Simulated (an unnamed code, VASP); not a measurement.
One calculation of Ti2GaS3, two programs

```
CELL_PARAMETERS angstrom
3.31189 0.00000 0.00000
-1.65595 2.86818 0.00000
0.00000 0.00000 10.93211
ATOMIC_POSITIONS crystal
Ti 0.00000 0.00000 0.34951
Ti 0.00000 0.00000 0.65049
Ga 0.00000 0.00000 0.00000
S 0.33333 0.66667 0.21335
S 0.33333 0.66667 0.50000
S 0.33333 0.66667 0.78665
```

Alike in both runs: functional PBE; k mesh 5 × 5 × 2; occupations gaussian, width 0.2 eV; collinear spin.

The unnamed code relaxed the structure, and its values are those at the end. VASP's run is a single point on that final structure, the one shown.

```csv
,VASP,unnamed code
version,VASP 6.6.1,unnamed code
potentials or method,"VASP PAW PBE potentials, release 64 (Ti_sv, Ga_d, S)","scalar-relativistic, plane waves, PAW"
plane-wave cutoff (eV),520,420
valence electrons in the cell,55,55
```

|  | VASP | unnamed code | unnamed code less VASP |
| --- | --- | --- | --- |
| gap on the k mesh at the Fermi level (eV) | none | none | - |
| pressure (GPa) | 0.3 | 0.3 | -0.01 |
| rms of the force components (eV/Å) | 0.019 | 0.018 | -0.0015 |
| net moment per atom (μB) | 0.00 | 0.00 | 0.000 |

A gap of «none» marks a metal or a gap that the smearing closes. The unnamed code's warnings: seeded moment not kept.

The k mesh is coarse, so the values compare programs but aren't converged.

Time and hardware:

- unnamed code: 71 s of wall time on 1 thread of an Intel Xeon at 2.7 GHz, started by `dft run input.yaml --threads 1 --pin off --max-ram 2560MiB --backend cpu --events-out ev --progress --plain --runs-dir out`.

Each run was timed once on a shared host, so it is rough. The unnamed code's time covers its whole relaxation, of 6 steps. The unnamed code was a development build.
